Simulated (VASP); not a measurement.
# Ga7As (F-43m) in VASP: single point with PBE

Aim: the single point of Ga7As with PBE.

All numbers are computed with VASP 6.6.1; they aren't measurements. Logs are shortened: lines on timing, memory, paths and dates and some standing lists are left out, and cuts for length are marked.

## 1. The cell of the first run

Symmetry: F-43m, No. 216, cubic system. The conventional cell has a = 8.979 Å, b = 8.979 Å, c = 8.979 Å, α = 90.00°, β = 90.00°, γ = 90.00°. Within 3.3 Å of Ga (site symmetry 2mm) lie 5 Ga at 2.53 to 2.77 Å and 2 As at 3.19 Å. Within 3.3 Å of Ga (site symmetry -43m) lie 6 Ga at 2.53 Å. Within 4.2 Å of As (site symmetry -43m) lie 16 Ga at 3.19 to 3.89 Å.

The cell was generated, and may not be a known phase.

## 2. Single point, PBE

The input, INCAR:

```
SYSTEM = Ga7As
ALGO = Normal
EDIFF = 1E-6
ENCUT = 500
GGA = PE
GGA_COMPAT = .FALSE.
ISIF = 2
ISMEAR = 0
LASPH = .TRUE.
LCHARG = .FALSE.
LREAL = .FALSE.
LWAVE = .FALSE.
NBANDS = 58
NELM = 120
PREC = Accurate
SIGMA = 0.2
```

The input, KPOINTS:

```
k-points
0
G
  3 3 3
  0 0 0
```

The input, POSCAR:

```
Ga7As
1.0
    0.0000000000      4.4896742485      4.4896742485
    4.4896742485      0.0000000000      4.4896742485
    4.4896742485      4.4896742485      0.0000000000
Ga As
7 1
Direct
    0.2184788106      0.7815211894      0.7815211894
    0.7815211894      0.2184788106      0.2184788106
    0.7815211894      0.2184788106      0.7815211894
    0.2184788106      0.7815211894      0.2184788106
    0.7815211894      0.7815211894      0.2184788106
    0.2184788106      0.2184788106      0.7815211894
    0.5000000000      0.5000000000      0.5000000000
    0.2500000000      0.2500000000      0.2500000000
```

Potentials or basis: VASP PAW PBE potentials, release 64 (Ga_d, As).

Run with:

```console
> cat potpaw_PBE.64/Ga_d/POTCAR potpaw_PBE.64/As/POTCAR > POTCAR
> mpirun -np 1 vasp_std > vasp.out
```

OUTCAR:

```text
SYSTEM = Ga7As
   EDIFF = 1E-6
   ENCUT = 500
   GGA = PE
   ISIF = 2
   ISMEAR = 0
   LASPH = .TRUE.
   LREAL = .FALSE.
   NELM = 120
   PREC = Accurate

 ion  position               nearest neighbor table
   1  0.218  0.782  0.782-   7 2.53   4 2.77   5 2.77   6 2.77   3 2.77
   2  0.782  0.218  0.218-   7 2.53   4 2.77   5 2.77   6 2.77   3 2.77
   3  0.782  0.218  0.782-   7 2.53   2 2.77   5 2.77   6 2.77   1 2.77
   4  0.218  0.782  0.218-   7 2.53   2 2.77   5 2.77   6 2.77   1 2.77
   5  0.782  0.782  0.218-   7 2.53   2 2.77   3 2.77   4 2.77   1 2.77
   6  0.218  0.218  0.782-   7 2.53   2 2.77   3 2.77   4 2.77   1 2.77
   7  0.500  0.500  0.500-   1 2.53   2 2.53   3 2.53   4 2.53   5 2.53   6 2.53
   8  0.250  0.250  0.250-

  LATTYP: Found a face centered cubic cell.
 ALAT       =     8.9793484970

  Lattice vectors:

 A1 = (   0.0000000000,   4.4896742485,   4.4896742485)
 A2 = (   4.4896742485,   0.0000000000,   4.4896742485)
 A3 = (   4.4896742485,   4.4896742485,   0.0000000000)

Analysis of symmetry for initial positions (statically):
=====================================================================
 Subroutine PRICEL returns:
 Original cell was already a primitive cell.

 Routine SETGRP: Setting up the symmetry group for a
 face centered cubic supercell.

 Subroutine GETGRP returns: Found 24 space group operations
 (whereof 24 operations were pure point group operations)
 out of a pool of 48 trial point group operations.

The static configuration has the point symmetry T_d .

Analysis of symmetry for dynamics (positions and initial velocities):
=====================================================================
 Subroutine PRICEL returns:
 Original cell was already a primitive cell.

 Routine SETGRP: Setting up the symmetry group for a
 face centered cubic supercell.

 Subroutine GETGRP returns: Found 24 space group operations
 (whereof 24 operations were pure point group operations)
 out of a pool of 48 trial point group operations.

The dynamic configuration has the point symmetry T_d .

 Subroutine INISYM returns: Found 24 space group operations
 (whereof 24 operations are pure point group operations),
 and found     1 'primitive' translations

----------------------------------------------------------------------------------------

                                     Primitive cell

  volume of cell :     180.9983

  direct lattice vectors                    reciprocal lattice vectors
     0.000000000  4.489674249  4.489674249    -0.111366654  0.111366654  0.111366654
     4.489674249  0.000000000  4.489674249     0.111366654 -0.111366654  0.111366654
     4.489674249  4.489674249  0.000000000     0.111366654  0.111366654 -0.111366654

  length of vectors
     6.349358213  6.349358213  6.349358213     0.192892704  0.192892704  0.192892704

  position of ions in fractional coordinates (direct lattice)
     0.218478811  0.781521189  0.781521189
     0.781521189  0.218478811  0.218478811
     0.781521189  0.218478811  0.781521189
     0.218478811  0.781521189  0.218478811
     0.781521189  0.781521189  0.218478811
     0.218478811  0.218478811  0.781521189
     0.500000000  0.500000000  0.500000000
     0.250000000  0.250000000  0.250000000

  ion indices of the primitive-cell ions
   primitive index   ion index
                 1           1
                 2           2
                 3           3
                 4           4
                 5           5
                 6           6
                 7           7
                 8           8

----------------------------------------------------------------------------------------

 KPOINTS: k-points

Automatic generation of k-mesh.
 Grid dimensions read from file:
 generate k-points for:    3    3    3

 Generating k-lattice:

  Cartesian coordinates                     Fractional coordinates (reciprocal lattice)
    -0.037122218  0.037122218  0.037122218     0.333333333  0.000000000  0.000000000
     0.037122218 -0.037122218  0.037122218     0.000000000  0.333333333  0.000000000
     0.037122218  0.037122218 -0.037122218     0.000000000  0.000000000  0.333333333

  Length of vectors
     0.064297568  0.064297568  0.064297568

  Shift w.r.t. Gamma in fractional coordinates (k-lattice)
     0.000000000  0.000000000  0.000000000

 Subroutine IBZKPT returns following result:
 ===========================================

 Found      4 irreducible k-points:

 Following reciprocal coordinates:
            Coordinates               Weight
  0.000000  0.000000  0.000000      1.000000
  0.333333  0.000000  0.000000      8.000000
  0.333333  0.333333  0.000000      6.000000
 -0.333333  0.333333  0.000000     12.000000
   k-points           NKPTS =      4   k-points in BZ     NKDIM =      4   number of bands    NBANDS=     58
   number of dos      NEDOS =    301   number of ions     NIONS =      8
   total plane-waves  NPLWV = 110592
   dimension x,y,z NGX =    48 NGY =   48 NGZ =   48
   dimension x,y,z NGXF=    96 NGYF=   96 NGZF=   96
   ions per type =               7   1
   NGX,Y,Z   is equivalent  to a cutoff of  12.57, 12.57, 12.57 a.u.
   NGXF,Y,Z  is equivalent  to a cutoff of  25.14, 25.14, 25.14 a.u.
 SYSTEM =  Ga7As
   PREC   = accura    normal or accurate (medium, high low for compatibility)
   ISTART =      0    job   : 0-new  1-cont  2-samecut
   ICHARG =      2    charge: 1-file 2-atom 10-const
   ISPIN  =      1    spin polarized calculation?
   LNONCOLLINEAR =      F non collinear calculations
   LSORBIT =      F    spin-orbit coupling
   LASPH  =      T    aspherical Exc in radial PAW
   ENCUT  =  500.0 eV  36.75 Ry    6.06 a.u.  11.58 11.58 11.58*2*pi/ulx,y,z
   NELM   =    120;   NELMIN=  2; NELMDL= -5     # of ELM steps
   EDIFF  = 0.1E-05   stopping-criterion for ELM
   LREAL  =      F    real-space projection
   EDIFFG = 0.1E-04   stopping-criterion for IOM
   NSW    =      0    number of steps for IOM
   IBRION =     -1    ionic relax: 0-MD 1-quasi-New 2-CG
   NFREE  =      0    steps in history (QN), initial steepest desc. (CG)
   ISIF   =      2    stress and relaxation
   ISYM   =      2    0-nonsym 1-usesym 2-fastsym
   POTIM  = 0.5000    time-step for ionic-motion
   TEBEG  =    0.0;   TEEND  =   0.0 temperature during run
   PSTRESS=    0.0 pullay stress
   NELECT =      96.0000    total number of electrons
   NUPDOWN=      -1.0000    fix difference up-down
   EMIN   =  10.00;   EMAX   =-10.00  energy-range for DOS
   EFERMI =   0.00;   METHOD = LEGACY
   ISMEAR =     0;   SIGMA  =   0.20  broadening in eV -4-tet -1-fermi 0-gaus
   EFERMI_NEDOS =   21; number of points for ismear=-14 and -15
   IALGO  =     38    algorithm
   IMIX   =      4    mixing-type and parameters
     AMIX     =   0.40;   BMIX     =  1.00
     AMIX_MAG =   1.60;   BMIX_MAG =  1.00
  volume/ion in A,a.u.               =      22.62       152.68
  Fermi-wavevector in a.u.,A,eV,Ry     =   1.325177  2.504221 23.893095  1.756093
  Thomas-Fermi vector in A             =   2.454657
   LORBIT       =      0    0 simple, 1 ext, 2 COOP (PROOUT), +10 PAW based schemes
   GGA     = PE    functional components
   LHFCALC =     F    Hartree Fock is set to
   AEXX    =    0.0000 exact exchange contribution
   IVDW    =     0    specifies the selected vdW correction
   LEPSILON=     F    determine dielectric tensor
   LRPA    =     F    only Hartree local field effects (RPA)
 non-spin polarized calculation
 Gauss-broadening in eV      SIGMA  =   0.20
  energy-cutoff  :      500.00
  volume of cell :      181.00
 maximum number of plane-waves:      4645
 NGX is ok and might be reduce to    48

 number of electron      96.0000068 magnetization

 Free energy of the ion-electron system (eV)
  ---------------------------------------------------
  ext. energy  EPLUGINS =         0.00000000
  ---------------------------------------------------
  free energy    TOTEN  =       -23.48381728 eV

  energy without entropy =      -23.38305213  energy(sigma->0) =      -23.43343471

 E-fermi :   4.2567     XC(G=0):  -9.8545

 val. band max:        4.1463726712   @ k =  -0.3333   0.3333   0.0000
 cond. band min:       4.3613906722   @ k =   0.3333   0.0000   0.0000
 fundamental gap:      0.2150180009
 Fermi energy:         4.2566684254

 k-point     1 :       0.0000    0.0000    0.0000
  band No.  band energies     occupation
      1     -11.1565      2.00000
      2     -11.1451      2.00000
      3     -11.1451      2.00000
      4     -11.1451      2.00000
      5     -11.1070      2.00000
      6     -11.1070      2.00000
[... 50 lines left out ...]
     57      10.0077      0.00000
     58      11.2780      0.00000

 k-point     2 :       0.3333    0.0000    0.0000
  band No.  band energies     occupation
      1     -11.1481      2.00000
      2     -11.1481      2.00000
      3     -11.1270      2.00000
      4     -11.1084      2.00000
      5     -11.1008      2.00000
      6     -11.1008      2.00000
[... 50 lines left out ...]
     57       8.5224      0.00000
     58       8.5230      0.00000

 k-point     3 :       0.3333    0.3333    0.0000
  band No.  band energies     occupation
      1     -11.2303      2.00000
      2     -11.1380      2.00000
      3     -11.1083      2.00000
      4     -11.0792      2.00000
      5     -11.0792      2.00000
      6     -11.0492      2.00000
[... 50 lines left out ...]
     57       8.6413      0.00000
     58       9.1832      0.00000

 k-point     4 :      -0.3333    0.3333    0.0000
  band No.  band energies     occupation
      1     -11.2236      2.00000
      2     -11.1451      2.00000
      3     -11.1015      2.00000
      4     -11.0795      2.00000
      5     -11.0690      2.00000
      6     -11.0560      2.00000
[... 50 lines left out ...]
     57       7.8577      0.00000
     58       8.4179      0.00000

------------------------ aborting loop because EDIFF is reached ----------------------------------------

  FORCE on cell =-STRESS in cart. coord.  units (eV):
  Direction    XX          YY          ZZ          XY          YZ          ZX
  --------------------------------------------------------------------------------------
  -------------------------------------------------------------------------------------
  Total        0.5925826      0.5925826      0.5925826      0.0000000      0.0000000     -0.0000000
  in kB        5.2454771      5.2454771      5.2454771      0.0000000      0.0000000     -0.0000000
  external PRESSURE =       5.2454771 kB  Pullay stress =       0.0000000 kB

 VOLUME and BASIS-vectors are now :
 -----------------------------------------------------------------------------
  energy-cutoff  :      500.00
  volume of cell :      181.00
      direct lattice vectors                 reciprocal lattice vectors
     0.000000000  4.489674249  4.489674249    -0.111366654  0.111366654  0.111366654
     4.489674249  0.000000000  4.489674249     0.111366654 -0.111366654  0.111366654
     4.489674249  4.489674249  0.000000000     0.111366654  0.111366654 -0.111366654

 POSITION                                       TOTAL-FORCE (eV/Angst)
 -----------------------------------------------------------------------------------
      7.01755      4.48967      4.48967        -0.002382      0.000000      0.000000
      1.96180      4.48967      4.48967         0.002382      0.000000      0.000000
      4.48967      7.01755      4.48967         0.000000     -0.002382      0.000000
      4.48967      1.96180      4.48967         0.000000      0.002382      0.000000
      4.48967      4.48967      7.01755         0.000000      0.000000     -0.002382
      4.48967      4.48967      1.96180         0.000000      0.000000      0.002382
      4.48967      4.48967      4.48967         0.000000      0.000000      0.000000
      2.24484      2.24484      2.24484         0.000000      0.000000      0.000000
 -----------------------------------------------------------------------------------
    total drift:                                0.000000      0.000000      0.000000

  FREE ENERGIE OF THE ION-ELECTRON SYSTEM (eV)
  ---------------------------------------------------
  free  energy   TOTEN  =       -23.4838172845 eV

  energy  without entropy=      -23.3830521307  energy(sigma->0) =      -23.43343471
```

Wall time 67 s (1 thread of Intel Xeon 8481C, shared host); peak memory 0.33 GiB.

Results:

| Quantity | Value |
| --- | --- |
| Free energy | -23.4838 eV |
| Pressure | 0.5 GPa |
| Band gap on the k mesh | zero (bands 48 and 49 overlap by 2.34 eV) |

Forces on the atoms (eV/Å):
```
Ga  -0.002  0.000  0.000
Ga   0.002  0.000  0.000
Ga   0.000 -0.002  0.000
Ga   0.000  0.002  0.000
Ga   0.000  0.000 -0.002
Ga   0.000  0.000  0.002
Ga   0.000  0.000  0.000
As   0.000  0.000  0.000
```

Levels at points of the mesh, in eV from the Fermi level:
```csv
k point,band 46,band 47,band 48,band 49,band 50,band 51
"(0.00, 0.00, 0.00)",-2.99,-2.24,-2.24,-2.24,1.47,2.45
```

Caveat: the k points lie up to 0.40 Å⁻¹ apart, too coarse for converged energies and pressures of a metal.

The gap in the log of VASP goes by the Fermi energy; the results here count the filled bands.